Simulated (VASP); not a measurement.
**Ge: single point with PBEsol**

Ge:

```xyz
1
Lattice="1.3826 -2.4439 0.0000 1.3826 2.4439 0.0000 0.0000 0.0000 2.6427" Properties=species:S:1:pos:R:3 pbc="T T T"
Ge    1.3826    0.0000    0.0000
```

This cell differs from its parent crystal: strain -0.0300 x Voigt [0, 1, 0, 0, 0, 0].

```yaml
Program: VASP 6.6.1
Task: single point
Functional: PBEsol
Potentials_or_basis: VASP PAW PBE potentials, release 64 (Ge_d)
Cutoff: 520 eV
k_mesh: 24 × 24 × 22
Occupations: gaussian, width 0.15 eV
Spin: no spin polarisation
Dipole_correction: no
Further_INCAR_settings: ALGO = Fast; EDIFF = 1e-06; NBANDS = 13
```

```
Pressure               : 2.9 GPa
Band gap on the k mesh : zero (bands 7 and 8 overlap by 10.60 eV)
```

Stress tensor (GPa, compression positive):
```
4.75 0.00 0.00
0.00 3.32 0.00
0.00 0.00 0.49
```

Levels at points of the mesh, in eV from the Fermi level:
```csv
k point,band 5,band 6,band 7,band 8,band 9,band 10
"(0.00, 0.00, 0.00)",-24.48,-13.69,6.72,8.72,9.15,10.30
"(0.50, 0.00, 0.00)",-24.50,-8.14,-5.96,4.22,8.25,11.04
"(0.50, 0.50, 0.00)",-24.50,-8.41,-6.04,4.78,8.77,10.82
"(0.00, 0.00, 0.50)",-24.54,-9.64,-6.35,11.83,12.26,17.35
"(0.50, 0.00, 0.50)",-24.40,-3.64,-2.71,-1.91,3.29,7.32
"(0.50, 0.50, 0.50)",-24.41,-3.95,-2.78,-2.11,3.17,7.88
```

Run time: 4.2 min on 1 thread of AMD EPYC 9755 128-Core Processor, with other jobs on the host, peak memory 0.44 GiB.

Caveat: the cell differs from its parent crystal (strain -0.0300 x Voigt [0, 1, 0, 0, 0, 0]); the PAW data sets were made with another functional, which shifts forces and pressure a little.
